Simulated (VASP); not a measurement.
**Bi2Se3: electric field gradients with PBEsol**

Bi2Se3:

```xyz
5
Lattice="2.0715 1.1960 9.5453 -2.0715 1.1960 9.5453 0.0000 -2.3920 9.5453" Properties=species:S:1:pos:R:3 pbc="T T T"
Bi    0.0000    0.0000   11.4773
Bi    0.0000    0.0000   17.1587
Se    0.0000    0.0000    0.0000
Se    0.0000    0.0000    6.0622
Se    0.0000    0.0000   22.5738
```

* Program: VASP 6.6.1
* Task: electric field gradients
* Functional: PBEsol
* Potentials or basis: VASP PAW PBE potentials, release 64 (Bi_d, Se)
* Cutoff: 520 eV
* k mesh: 6 × 6 × 6
* Occupations: fermi-dirac, width 0.03 eV
* Spin: no spin polarisation
* Dipole correction: no
* Further INCAR settings: ALGO = Normal; EDIFF = 1e-08; NBANDS = 32

```
Pressure                                : -0.3 GPa
Largest force                           : 0.191 eV/Å
Band gap on the k mesh                  : 0.14 eV
Largest electric field gradient by atom : Bi +3.8; Se +72.8, -13.0 (each value once) V/Å²
```

Forces on the atoms (eV/Å):
```
Bi   0.000  0.000 -0.191
Bi   0.000  0.000  0.191
Se   0.000  0.000  0.000
Se   0.000  0.000 -0.097
Se   0.000  0.000  0.097
```

Levels at points of the mesh, in eV from the valence-band top:
| k point | band 20 | band 21 | band 22 | band 23 | band 24 | band 25 | band 26 | band 27 | band 28 | band 29 |
| --- | --- | --- | --- | --- | --- | --- | --- | --- | --- | --- |
| (0.00, 0.00, 0.00) | -1.87 | -1.87 | -1.20 | -1.20 | 0.00 | 0.14 | 1.36 | 1.36 | 2.08 | 2.70 |
| (0.50, 0.00, 0.00) | -3.03 | -3.02 | -2.17 | -1.22 | -0.56 | 0.78 | 1.90 | 2.90 | 3.13 | 3.99 |
| (0.50, 0.50, 0.00) | -2.59 | -1.91 | -1.90 | -1.63 | -1.01 | 1.29 | 1.91 | 2.58 | 2.95 | 3.50 |
| (0.50, 0.50, 0.50) | -1.63 | -1.58 | -1.37 | -1.37 | -0.47 | 0.58 | 1.68 | 1.68 | 2.01 | 2.35 |

Electric field gradients, principal values (V/Å²):
| atom | least | middle | greatest (by size) |
| --- | --- | --- | --- |
| 1 Bi | -1.921 | -1.921 | 3.842 |
| 2 Bi | -1.921 | -1.921 | 3.842 |
| 3 Se | -36.408 | -36.408 | 72.815 |
| 4 Se | 6.498 | 6.498 | -12.995 |
| 5 Se | 6.498 | 6.498 | -12.995 |

It took 15 min on 1 thread of Intel(R) Xeon(R) Platinum 8259CL CPU @ 2.50GHz (Skylake/Cascade Lake), on a shared host, peak memory 0.94 GiB.

Caveat: without QUAD_EFG the Cq values of the log hold for a quadrupole moment of 1 mb, not for the nuclei; the PAW data sets were made with another functional, which shifts forces and pressure a little; spin-orbit coupling is left out, which moves the levels of the heavy elements. A k mesh can miss the band edges.
